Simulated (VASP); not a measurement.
# VCrC2 (R-3m) in VASP: notebook, part 2 of 2

VASP 6.6.1. Earlier steps stand in the parts before.

## Step 3: Single point, PBE, collinear spin, ferromagnetic start

This run uses another cell than the first one, of 8.76 Å³/atom.

Input file INCAR:

```
SYSTEM = VCrC2
ALGO     = Normal         ! electronic algorithm
EDIFF    = 1E-6           ! SCF threshold, eV
ENCUT    = 520            ! plane-wave cutoff, eV
GGA      = PE             ! functional
ISIF     = 2              ! what is computed and relaxed
ISMEAR   = -1             ! smearing method
ISPIN    = 2              ! spin polarisation
LASPH    = .True.         ! aspherical terms in the spheres
LCHARG   = .False.        ! write CHGCAR
LMAXMIX  = 4              ! l up to which the mixer works
LORBIT   = 11             ! projections on sites
LREAL    = .False.        ! projectors in reciprocal space
LWAVE    = .False.        ! write WAVECAR
MAGMOM   = 3 2 0 0        ! initial moments
NBANDS   = 28             ! bands
NELM     = 150            ! most SCF steps
NUPDOWN  = 5.0            ! fixed moment
PREC     = Accurate       ! precision mode
SIGMA    = 0.05           ! smearing width, eV
```

Input file KPOINTS:

```
k-points
0
Gamma
  9 9 9
  0 0 0
```

Input file POSCAR:

```
VCrC2
1.0
    1.4606320425      0.8432963029      4.7393853233
   -1.4606320425      0.8432963029      4.7393853233
    0.0000000000     -1.6865926058      4.7393853233
Cr V C
1 1 2
Direct
    0.5000000000      0.5000000000      0.5000000000
    0.0000000000      0.0000000000      0.0000000000
    0.2487590000      0.2487590000      0.2487590000
    0.7512410000      0.7512410000      0.7512410000
```

Potentials or basis: VASP PAW PBE potentials, release 64 (Cr_pv, V_sv, C).

Run with:

```bash
$ cat potpaw_PBE.64/Cr_pv/POTCAR potpaw_PBE.64/V_sv/POTCAR potpaw_PBE.64/C/POTCAR > POTCAR
$ mpirun -np 1 vasp_std > vasp.out
```

OUTCAR:

```text
SYSTEM = VCrC2
   EDIFF = 1E-6
   ENCUT = 520
   GGA = PE
   ISIF = 2
   ISMEAR = -1
   ISPIN = 2
   LASPH = .True.
   LORBIT = 11
   LREAL = .False.
   NELM = 150
   NUPDOWN = 5.0
   PREC = Accurate

 ion  position               nearest neighbor table
   1  0.500  0.500  0.500-   3 2.05   4 2.05   3 2.05   3 2.05   4 2.05   4 2.05   2 2.91   2 2.91
                             2 2.91   2 2.91   2 2.91   2 2.91
   2  0.000  0.000  0.000-   4 2.07   3 2.07   4 2.07   4 2.07   3 2.07   3 2.07   1 2.91   1 2.91
                             1 2.91   1 2.91   1 2.91   1 2.91
   3  0.249  0.249  0.249-   1 2.05   1 2.05   1 2.05   2 2.07   2 2.07   2 2.07
   4  0.751  0.751  0.751-   1 2.05   1 2.05   1 2.05   2 2.07   2 2.07   2 2.07

  LATTYP: Found a trigonal (rhomboedric) cell.
 ALAT       =     5.0305434956
 COS(alpha) =     0.8313905832

  Lattice vectors:

 A1 = (   1.4606320425,   0.8432963029,   4.7393853233)
 A2 = (  -1.4606320425,   0.8432963029,   4.7393853233)
 A3 = (   0.0000000000,  -1.6865926058,   4.7393853233)
[... 956 lines left out ...]
      5     -26.0716      1.00000
      6     -26.0716      1.00000
[... 733 lines left out ...]
     27      20.7934      0.00000
     28      23.2107      0.00000

 [... further k-points ...]
[... 5 lines left out ...]
  --------------------------------------------------------------------------------------
  -------------------------------------------------------------------------------------
  Total        7.0251839      7.0251839      7.4277114      0.0000000      0.0000000      0.0000000
  in kB      321.3468079    321.3468078    339.7592671      0.0000000      0.0000000      0.0000000
  external PRESSURE =     327.4842943 kB  Pullay stress =       0.0000000 kB

 VOLUME and BASIS-vectors are now :
 -----------------------------------------------------------------------------
  energy-cutoff  :      520.00
  volume of cell :       35.03
      direct lattice vectors                 reciprocal lattice vectors
     1.460632042  0.843296303  4.739385323     0.342317562  0.197637137  0.070332609
    -1.460632042  0.843296303  4.739385323    -0.342317562  0.197637137  0.070332609
     0.000000000 -1.686592606  4.739385323     0.000000000 -0.395274273  0.070332609

 POSITION                                       TOTAL-FORCE (eV/Angst)
 -----------------------------------------------------------------------------------
      0.00000      0.00000      7.10908         0.000000      0.000000      0.000000
      0.00000      0.00000      0.00000        -0.000000      0.000000      0.000000
      0.00000      0.00000      3.53689        -0.000000      0.000000      0.122423
      0.00000      0.00000     10.68126        -0.000000     -0.000000     -0.122423
 -----------------------------------------------------------------------------------
    total drift:                                0.000000      0.000000      0.000000

  FREE ENERGIE OF THE ION-ELECTRON SYSTEM (eV)
  ---------------------------------------------------
  free  energy   TOTEN  =       -34.4137051093 eV

  energy  without entropy=      -34.3916236406  energy(sigma->0) =      -34.40266437

 total charge

# of ion       s       p       d       tot
------------------------------------------
    1        0.335   6.434   4.379  11.148
    2        2.269   6.314   3.273  11.855
    3        0.909   1.519   0.000   2.428
    4        0.909   1.519   0.000   2.428
--------------------------------------------------
tot          4.423  15.785   7.651  27.859

 magnetization (x)

# of ion       s       p       d       tot
------------------------------------------
    1        0.019   0.055   2.575   2.648
    2        0.010   0.034   1.513   1.557
    3       -0.001   0.155   0.000   0.154
    4       -0.001   0.155   0.000   0.154
--------------------------------------------------
tot          0.027   0.399   4.088   4.513
```

stdout:

```text
POSCAR found type information on POSCAR CrV C
 POSCAR found :  3 types and       4 ions
 scaLAPACK will be used
 LDA part: xc-table for (Slater+PW92), standard interpolation
 POSCAR, INCAR and KPOINTS ok, starting setup
 FFT: planning ... GRIDC
 FFT: planning ... GRID_SOFT
 FFT: planning ... GRID
 WAVECAR not read
 entering main loop
```

It took 5.7 min on 1 thread of Intel Xeon Platinum 8259CL at 2.50GHz (Skylake/Cascade Lake), shared host; peak memory 0.37 GiB.

Results:

* Free energy: -34.4137 eV
* Pressure: 32.7 GPa
* Largest force: 0.122 eV/Å
* Net moment: 5.00 μB per cell
* Site moments: Cr +2.65; V +1.56; C +0.15 μB
* Valence electrons inside the program's atomic spheres: Cr 11.15; V 11.86; C 2.43

Forces on the atoms (eV/Å):
```
Cr   0.000  0.000  0.000
V    0.000  0.000  0.000
C    0.000  0.000  0.122
C    0.000  0.000 -0.122
```

Caveat: the cell stands under pressure; the total moment is fixed, so each spin has its own Fermi level and the state may be an excited one.

## Step 4: Single point, PBE, collinear spin, ferromagnetic start

This run uses another cell than the first one, of 8.76 Å³/atom.

Input file INCAR:

```
PREC = Accurate
ENCUT = 520
EDIFF = 1E-6
ISMEAR = -1
SIGMA = 0.05
LREAL = False
LASPH = True
NELM = 150
ALGO = Normal
ISIF = 2
LWAVE = False
LCHARG = False
ISPIN = 2
MAGMOM = 3.72 2.48 0 0
LORBIT = 11
NUPDOWN = 6.2
LMAXMIX = 4
GGA = PE
NBANDS = 28
```

Input file KPOINTS:

```
Automatic mesh
0
Gamma
  9 9 9
```

POSCAR is that of step 3.

Run with:

```bash
$ cat potpaw_PBE.64/Cr_pv/POTCAR potpaw_PBE.64/V_sv/POTCAR potpaw_PBE.64/C/POTCAR > POTCAR
$ mpirun -np 1 vasp_std > vasp.out
```

It took 5.9 min on 1 thread of Intel Xeon Platinum 8259CL at 2.50GHz (Skylake/Cascade Lake), shared host; peak memory 0.37 GiB.

The run converged. Its results:

```yaml
Free_energy: -32.0992 eV
Pressure: 49.4 GPa
Largest_force: 0.108 eV/Å
Net_moment: 6.20 μB per cell
Site_moments: Cr +2.95; V +1.89; C +0.32 μB
Valence_electrons_inside_the_program's_atomic_spheres: Cr 11.16; V 11.88; C 2.43
```

Forces in eV/Å, atoms in the order of the input:
```
Cr   0.000  0.000  0.000
V    0.000  0.000  0.000
C    0.000  0.000  0.108
C    0.000  0.000 -0.108
```

Stress tensor (GPa, compression positive):
```
48.65  0.00  0.00
 0.00 48.65  0.00
 0.00  0.00 50.78
```

Caveat: the cell stands under pressure; the total moment is fixed, so each spin has its own Fermi level and the state may be an excited one.

## Step 5: Single point, PBE, collinear spin, ferromagnetic start

This run uses another cell than the first one, of 8.76 Å³/atom.

Input file INCAR:

```
SYSTEM = VCrC2
PREC = Accurate ; ENCUT = 520
EDIFF = 1E-7 ; ISMEAR = -1
SIGMA = 0.05 ; LREAL = .FALSE.
LASPH = .TRUE. ; NELM = 150
ALGO = Normal ; ISIF = 2
LWAVE = .FALSE. ; LCHARG = .FALSE.
ISPIN = 2 ; MAGMOM = 4.5 3 0 0
LORBIT = 11 ; NUPDOWN = 7.5
LMAXMIX = 4 ; GGA = PE
NBANDS = 28
```

Input file KPOINTS:

```
regular mesh
0
G
  9 9 9
  0 0 0
```

POSCAR is that of step 4.

Run with:

```bash
$ cat potpaw_PBE.64/Cr_pv/POTCAR potpaw_PBE.64/V_sv/POTCAR potpaw_PBE.64/C/POTCAR > POTCAR
$ mpirun -np 1 vasp_std > vasp.out
```

Wall time 6.3 min (1 thread of Intel Xeon Platinum 8259CL at 2.50GHz (Skylake/Cascade Lake), shared host); peak memory 0.37 GiB.

It converged, with:

| Quantity | Value |
| --- | --- |
| Free energy | -29.2086 eV |
| Pressure | 69.4 GPa |
| Largest force | 0.150 eV/Å |
| Net moment | 7.50 μB per cell |
| Site moments | Cr +3.25; V +2.28; C +0.50 μB |
| Valence electrons inside the program's atomic spheres | Cr 11.17; V 11.92; C 2.44 |

Forces on the atoms (eV/Å):
```
Cr   0.000  0.000  0.000
V    0.000  0.000  0.000
C    0.000  0.000 -0.150
C    0.000  0.000  0.150
```

Stress tensor (GPa, compression positive):
```
67.98  0.00  0.00
 0.00 67.98  0.00
 0.00  0.00 72.21
```

Caveat: the cell stands under pressure; the total moment is fixed, so each spin has its own Fermi level and the state may be an excited one.

## Step 6: Single point, PBE, collinear spin, ferromagnetic start

This run uses another cell than the first one, of 8.76 Å³/atom.

Input file INCAR:

```
SYSTEM = VCrC2
PREC = Accurate ; ENCUT = 520
EDIFF = 1E-6 ; ISMEAR = -1
SIGMA = 0.05 ; LREAL = .False.
LASPH = .True. ; NELM = 150
ALGO = Normal ; ISIF = 2
LWAVE = .False. ; LCHARG = .True.
ISPIN = 2 ; MAGMOM = 6 4 0 0
LORBIT = 11 ; NUPDOWN = 10.0
LMAXMIX = 4 ; GGA = PE
LELF = .True. ; LVHAR = .True.
NBANDS = 28
```

Input file KPOINTS:

```
Automatic mesh
0
Gamma
  9 9 9
  0 0 0
```

POSCAR is that of step 5.

Potentials or basis: VASP PAW PBE potentials, release 64 (Cr_pv, V_sv, C).

Run with:

```bash
$ cat potpaw_PBE.64/Cr_pv/POTCAR potpaw_PBE.64/V_sv/POTCAR potpaw_PBE.64/C/POTCAR > POTCAR
$ mpirun -np 1 vasp_std > vasp.out
```

Run time: 7.4 min. Hardware: 1 thread of Intel Xeon Platinum 8259CL at 2.50GHz (Skylake/Cascade Lake), shared host; peak memory 0.37 GiB.

It converged, with:

| Item | Value |
| --- | --- |
| Free energy | -22.6840 eV |
| Pressure | 111.7 GPa |
| Largest force | 0.316 eV/Å |
| Net moment | 10.00 μB per cell |
| Site moments | Cr +3.78; V +3.04; C +0.85 μB |
| Valence electrons inside the program's atomic spheres | Cr 11.17; V 12.05; C 2.44 |

Forces on the atoms (eV/Å):
```
Cr   0.000  0.000  0.000
V    0.000  0.000  0.000
C    0.000  0.000 -0.316
C    0.000  0.000  0.316
```

Stress tensor (GPa, compression positive):
```
109.51   0.00   0.00
  0.00 109.51   0.00
  0.00   0.00 116.10
```

Caveat: the stress differs along the axes, from 110 to 116 GPa; the total moment is fixed, so each spin has its own Fermi level and the state may be an excited one.

## Step 7: The runs side by side

```csv
fixed moment (μB),pressure (GPa),moment (μB),largest force (eV/Å)
5.0,32.7,5.00,0.12
6.2,49.4,6.20,0.11
7.5,69.4,7.50,0.15
10.0,111.7,10.00,0.32
```

Alike in all rows: task single point; level PBE; potentials or basis VASP PAW PBE potentials, release 64 (Cr_pv, V_sv, C); spin collinear, ferromagnetic start; cell as given; k mesh 9 × 9 × 9; cutoff (eV) 520; smearing fermi-dirac 0.05 eV.

Caveats: the total moment is fixed, so each spin has its own Fermi level and the state may be an excited one; the cell stands under pressure (at least some runs); the stress differs along the axes, from 110 to 116 GPa (at least some runs).

Total energies depend on the potentials used, so only differences within one code and one set of settings carry meaning.
